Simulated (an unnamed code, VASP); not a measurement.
## One calculation of Zn4SeS3, two programs

File INCAR:

```
ALGO = Normal
EDIFF = 1E-6
ENCUT = 520
GGA = PE
ISIF = 2
ISMEAR = 0
LASPH = True
LCHARG = True
LELF = True
LREAL = False
LVHAR = True
LWAVE = False
NBANDS = 46
NELM = 100
PREC = Accurate
SIGMA = 0.1
```

KPOINTS

```
k-points
0
Gamma
  4 4 2
```

POSCAR

```
Zn4SeS3
1.0
    3.9006319000      0.0000000000      0.0000000000
    0.0000000000      3.9006319000      0.0000000000
    0.0000000000      0.0000000000     11.0276118000
Zn Se S
4 1 3
Direct
    0.5000000000      0.0000000000      0.8785220000
    0.0000000000      0.5000000000      0.1214780000
    0.5000000000      0.0000000000      0.3648750000
    0.0000000000      0.5000000000      0.6351250000
    0.0000000000      0.0000000000      0.5000000000
    0.0000000000      0.0000000000      0.0000000000
    0.5000000000      0.5000000000      0.2431810000
    0.5000000000      0.5000000000      0.7568190000
```

Input for the unnamed code:

```yaml
crystal:
  lattice:
    - [3.9006319, 0.0, 0.0]
    - [0.0, 3.9006319, 0.0]
    - [0.0, 0.0, 11.0276118]
  atoms:
    - { symbol: Zn, position: [0.5, 0.0, 0.878522] }
    - { symbol: Zn, position: [0.0, 0.5, 0.121478] }
    - { symbol: Zn, position: [0.5, 0.0, 0.364875] }
    - { symbol: Zn, position: [0.0, 0.5, 0.635125] }
    - { symbol: Se, position: [0.0, 0.0, 0.5] }
    - { symbol: S, position: [0.0, 0.0, 0.0] }
    - { symbol: S, position: [0.5, 0.5, 0.243181] }
    - { symbol: S, position: [0.5, 0.5, 0.756819] }
basis:
  ecutwfc: 420
kpoints:
  mp_grid: { grid: [4, 4, 2] }
hamiltonian:
  xc: pbe
scf:
  occupations: { method: gaussian, width: 0.1 }
  lower_state_search: "off"
output:
  forces: true
  stress: true
  eigenvalues: true
```

Alike in both runs: task single point; functional PBE; k mesh 4 × 4 × 2; occupations gaussian, width 0.1 eV; no spin polarisation.

|  | VASP | unnamed code |
| --- | --- | --- |
| version | VASP 6.6.1 | unnamed code |
| potentials or method | VASP PAW PBE potentials, release 64 (Zn, Se, S) | scalar-relativistic, plane waves, PAW |
| plane-wave cutoff (eV) | 520 | 420 |
| valence electrons in the cell | 72 | 82 |

The unnamed code gave:

| Property | Result |
| --- | --- |
| gap on the k mesh at the Fermi level (eV) | 1.69 |
| least direct gap on the mesh (eV) | 1.69 |
| pressure (GPa) | 0.1 |
| traceless stress, the component that is largest in VASP (GPa) | -0.21 |

What did VASP give for the same quantities?

gap on the k mesh at the Fermi level (eV): 1.69; least direct gap on the mesh (eV): 1.69; pressure (GPa): 0.3; traceless stress, the component that is largest in VASP (GPa): -0.21.

With one functional, cell and mesh, what is left measures potentials, basis and numerics. VASP's potentials hold 72 valence electrons a cell and the unnamed code's 82, so a difference there can come from the potentials and not from the codes.

Time and hardware:

|  | unnamed code | VASP |
| --- | --- | --- |
| wall time | 2.5 s | not given |
| run on | 4 threads | 1 core |
| processor | Arm Neoverse V2 | Intel Xeon Platinum 8259CL (Skylake/Cascade Lake) |
| launch command | `dft run input.yaml --threads 4 --pin off --max-ram 8192MiB --backend cpu --events-out ev --progress --plain --runs-dir out` | `mpirun -np 1 vasp_std > vasp.out` |

Each run was timed once on a shared host, so it is rough. A run may also have computed things that aren't shown. The unnamed code was a development build.
